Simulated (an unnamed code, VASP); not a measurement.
**One calculation of Al2Cu, two programs**

INCAR

```
SYSTEM = Al2Cu
PREC = Accurate ; ENCUT = 520
EDIFF = 1E-6 ; ISMEAR = 0
SIGMA = 0.15 ; LREAL = .False.
LASPH = .True. ; NELM = 60
ALGO = Fast ; ISIF = 2
LWAVE = .False. ; LCHARG = .False.
GGA = PE ; NBANDS = 26
```

Contents of KPOINTS:

```
Automatic mesh
0
Gamma
  10 10 10
  0 0 0
```

POSCAR

```
Al2Cu
1.0
   -2.9959000000      2.9959000000      2.5389500000
    2.9959000000     -2.9959000000      2.5389500000
    2.9959000000      2.9959000000     -2.5389500000
Al Cu
4 2
Direct
    0.1587211657      0.6587211657      0.8174423314
    0.6587211657      0.8412788343      0.5000000000
    0.8412788343      0.3412788343      0.1825576686
    0.3412788343      0.1587211657      0.5000000000
    0.7500000000      0.7500000000      0.0000000000
    0.2500000000      0.2500000000      0.0000000000
```

Input for the unnamed code:

```yaml
crystal:
  lattice:
    - [-2.9959, 2.9959, 2.53895]
    - [2.9959, -2.9959, 2.53895]
    - [2.9959, 2.9959, -2.53895]
  atoms:
    - { symbol: Al, position: [0.1587211657, 0.6587211657, 0.8174423314] }
    - { symbol: Al, position: [0.6587211657, 0.8412788343, 0.5] }
    - { symbol: Al, position: [0.8412788343, 0.3412788343, 0.1825576686] }
    - { symbol: Al, position: [0.3412788343, 0.1587211657, 0.5] }
    - { symbol: Cu, position: [0.75, 0.75, 0.0] }
    - { symbol: Cu, position: [0.25, 0.25, 0.0] }
basis:
  ecutwfc: 520.0
kpoints:
  mp_grid: { grid: [10, 10, 10] }
hamiltonian:
  xc: pbe
  pseudopotentials: { kind: paw, paw: { folder: soft_1 } }
scf:
  occupations: { method: gaussian, width: 0.15 }
output:
  forces: true
  stress: true
  eigenvalues: true
```

Alike in both runs: task single point; functional PBE; k mesh 10 × 10 × 10; occupations gaussian, width 0.15 eV; no spin polarisation.

|  | VASP | unnamed code |
| --- | --- | --- |
| version | VASP 6.6.1 | unnamed code |
| potentials or method | VASP PAW PBE potentials, release 64 (Al, Cu) | scalar-relativistic, plane waves, PAW |
| plane-wave cutoff (eV) | 520 | 520 |
| valence electrons in the cell | 34 | 50 |

VASP gave:

| Quantity | Value |
| --- | --- |
| gap on the k mesh at the Fermi level (eV) | none |
| pressure (GPa) | -1.4 |
| traceless stress, the component that is largest in VASP (GPa) | -3.57 |
| rms of the force components (eV/Å) | 0.062 |

Question: What did the unnamed code give for the same quantities?

Answer: gap on the k mesh at the Fermi level (eV): none; pressure (GPa): -1.6; traceless stress, the component that is largest in VASP (GPa): -3.63; rms of the force components (eV/Å): 0.064.

Atom by atom the forces differ by 0.002 eV/Å (rms over components). A gap of «none» marks a metal or a gap that the smearing closes. VASP's potentials hold 34 valence electrons a cell and the unnamed code's 50, so a difference there can come from the potentials and not from the codes.

Cost of the runs:

- unnamed code: 3.5 s of wall time on 4 threads of an Intel Xeon 6975P-C (Granite Rapids), started by `dft run input.yaml --threads 4 --pin off --max-ram 8192MiB --backend cpu --events-out ev --progress --plain --runs-dir out`.

Each time is that of a single run on a host shared with other jobs, which can slow it. A run may also have computed things that aren't shown. The unnamed code was a development build.
